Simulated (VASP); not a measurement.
A run of VASP 6.6.1:

INCAR

```
SYSTEM = Mo3F
ALGO = Normal
DIPOL = 0.5 0.5 0.345
EDIFF = 1E-6
ENCUT = 520
GGA = PE
IDIPOL = 3
ISIF = 2
ISMEAR = 0
ISPIN = 2
LASPH = .TRUE.
LCHARG = .FALSE.
LDIPOL = .TRUE.
LMAXMIX = 4
LORBIT = 11
LREAL = .FALSE.
LWAVE = .FALSE.
MAGMOM = 0 0 0 1
NBANDS = 36
NELM = 150
PREC = Accurate
SIGMA = 0.1
```

Contents of KPOINTS:

```
k-points
0
G
  10 10 1
  0 0 0
```

File POSCAR:

```
Mo3F
1.0
    2.7370454666      0.0000000000      0.0000000000
   -0.9123484889      2.5805112132      0.0000000000
    0.0000000000      0.0000000000     21.3082440453
Mo F
3 1
Direct
    0.5000000000      0.5000000000      0.1877207710
    0.0000000000      0.0000000000      0.2888166432
    0.5000000000      0.5000000000      0.3899074944
    0.5000000000      0.5000000000      0.5152111090
```

Potentials or basis: VASP PAW PBE potentials, release 64 (Mo_sv, F).

The run is started by

```console
$ cat potpaw_PBE.64/Mo_sv/POTCAR potpaw_PBE.64/F/POTCAR > POTCAR
$ mpirun -np 1 vasp_std > vasp.out
```

Hardware: 1 thread of Intel(R) Xeon(R) Platinum 8259CL CPU @ 2.50GHz (Skylake/Cascade Lake) (shared host).

Question: How long does it take, and how much memory?

Answer: It took 14 min on 1 thread of Intel(R) Xeon(R) Platinum 8259CL CPU @ 2.50GHz (Skylake/Cascade Lake) (shared host), peak memory 0.44 GiB. Counts: scf iterations 52, k points 31.
